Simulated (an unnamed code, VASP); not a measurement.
Two plane-wave programs on Mo3H

```
H Mo
1.0
    -1.61283    1.61283    4.84704
     1.61283   -1.61283    4.84704
     1.61283    1.61283   -4.84704
H Mo
1 3
Direct
  0.25000 0.75000 0.50000
  0.65774 0.65774 0.00000
  0.34226 0.34226 0.00000
  0.00000 0.00000 0.00000
```

Alike in both runs: task single point; functional PBE; k mesh 8 × 8 × 8; occupations gaussian, width 0.1 eV; collinear spin.

|  | VASP | unnamed code |
| --- | --- | --- |
| version | VASP 6.6.1 | unnamed code |
| potentials or method | VASP PAW PBE potentials, release 64 (H, Mo_sv) | scalar-relativistic, plane waves, PAW |
| plane-wave cutoff (eV) | 520 | 420 |
| valence electrons in the cell | 43 | 43 |

```tsv
	VASP	unnamed code	unnamed code less VASP
gap on the k mesh at the Fermi level (eV)	none	none	-
pressure (GPa)	0.3	-0.1	-0.39
traceless stress, the component that is largest in VASP (GPa)	-0.20	-0.17	+0.027
rms of the force components (eV/Å)	0.016	0.017	+0.0004
net moment per atom (μB)	0.00	0.00	0.000
```

Atom by atom the forces differ by 0.000 eV/Å (rms over components). A gap of «none» marks a metal or a gap that the smearing closes. The functional is the same, so the differences come from potentials, cutoffs and numerics. The unnamed code's warnings: seeded moment not kept.

Run times:

|  | VASP | unnamed code |
| --- | --- | --- |
| wall time | not given | 30 s |
| run on | 1 core | 1 thread |
| processor | Intel Xeon 8259CL | Arm Neoverse V2 |
| launch command | `mpirun -np 1 vasp_std > vasp.out` | `dft run input.yaml --threads 1 --pin off --max-ram 2560MiB --backend cpu --events-out ev --progress --plain --runs-dir out` |

Each time is that of a single run on a host shared with other jobs, which can slow it. A run may also have computed things that aren't shown. The unnamed code was a development build.
